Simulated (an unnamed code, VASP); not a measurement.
Two plane-wave programs on MgFeCl2

INCAR

```
SYSTEM = MgFeCl2
PREC = Accurate
ENCUT = 600
EDIFF = 1E-7
ISMEAR = 0
SIGMA = 0.1
LREAL = .FALSE.
LASPH = .TRUE.
NELM = 200
ALGO = Normal
ISIF = 3
LWAVE = .FALSE.
LCHARG = .FALSE.
ISPIN = 2
MAGMOM = 0 4 0 0
LORBIT = 11
LMAXMIX = 4
GGA = PE
IBRION = 2
NSW = 90
EDIFFG = -0.04
GGA_COMPAT = .FALSE.
NELMIN = 4
```

KPOINTS

```
regular mesh
0
G
  6 6 6
  0 0 0
```

POSCAR

```
MgFeCl2
1.0
    1.7461587700      1.0081452400      5.0807906800
   -1.7461587700      1.0081452400      5.0807906800
    0.0000000000     -2.0162904700      5.0807906800
Mg Fe Cl
1 1 2
Direct
    0.0000000000      0.0000000000      0.0000000000
    0.5000000000      0.5000000000      0.5000000000
    0.7388339100      0.7388339100      0.7388339100
    0.2611660900      0.2611660900      0.2611660900
```

Input for the unnamed code:

```yaml
crystal:
  lattice:
    - [1.74615877, 1.00814524, 5.08079068]
    - [-1.74615877, 1.00814524, 5.08079068]
    - [0.0, -2.01629047, 5.08079068]
  atoms:
    - { symbol: Mg, position: [0.0, 0.0, 0.0] }
    - { symbol: Fe, position: [0.5, 0.5, 0.5], spin: 4.0 }
    - { symbol: Cl, position: [0.73883391, 0.73883391, 0.73883391] }
    - { symbol: Cl, position: [0.26116609, 0.26116609, 0.26116609] }
basis:
  ecutwfc: 420
kpoints:
  mp_grid: { grid: [6, 6, 6] }
hamiltonian:
  xc: pbe
scf:
  occupations: { method: gaussian, width: 0.1 }
  lower_state_search: "off"
output:
  forces: true
  stress: true
  eigenvalues: true
  populations: true
magnetization:
  spin_polarized: true
relax:
  adjacent_minimum: "off"
  f_tol: 0.04
  max_steps: 70
  cell: { stress_tol: 0.4 }
```

Alike in both runs: task relaxation of cell and atoms; functional PBE; k mesh 6 × 6 × 6; occupations gaussian, width 0.1 eV; collinear spin.

```csv
,VASP,unnamed code
version,VASP 6.6.1,unnamed code
potentials or method,"VASP PAW PBE potentials, release 64 (Mg, Fe, Cl), cutoff 600 eV","scalar-relativistic, plane waves, PAW"
valence electrons in the cell,24,40
```

The unnamed code gave:

- gap on the k mesh at the Fermi level, each at its own relaxed structure (eV): none
- net moment per atom (μB): 0.54
- size of the moment on the site where the two differ most (μB): 0.07
- relaxed volume (Å³/atom): 17.55
- relaxed length of the cell vector where the two differ most in proportion (Å): 5.453

Problem. What did VASP give for the same quantities?

Solution. gap on the k mesh at the Fermi level, each at its own relaxed structure (eV): none; net moment per atom (μB): 0.54; size of the moment on the site where the two differ most (μB): 0.05; relaxed volume (Å³/atom): 17.49; relaxed length of the cell vector where the two differ most in proportion (Å): 5.459.

Site moments also hang on the region over which each program counts them. A gap of «none» marks a metal or a gap that the smearing closes. VASP's potentials hold 24 valence electrons a cell and the unnamed code's 40, so a difference there can come from the potentials and not from the codes.

Noted on VASP's run: the volume moved by over 15 %.

Cost of the runs:

|  | unnamed code | VASP |
| --- | --- | --- |
| wall time | 158 s | not given |
| run on | 1 thread | 1 core |
| processor | Intel Xeon at 2.5 GHz (Skylake/Cascade Lake) | AMD EPYC 9R45 (Zen 5) |
| launch command | `dft run input.yaml --threads 1 --pin off --max-ram 2560MiB --backend cpu --events-out ev --progress --plain --runs-dir out` | `mpirun -np 1 vasp_std > vasp.out` |

Each time is that of a single run on a shared host, so it is rough. The unnamed code's time covers its whole relaxation, of 11 steps. The unnamed code was a development build. These times show the scale of the cost.
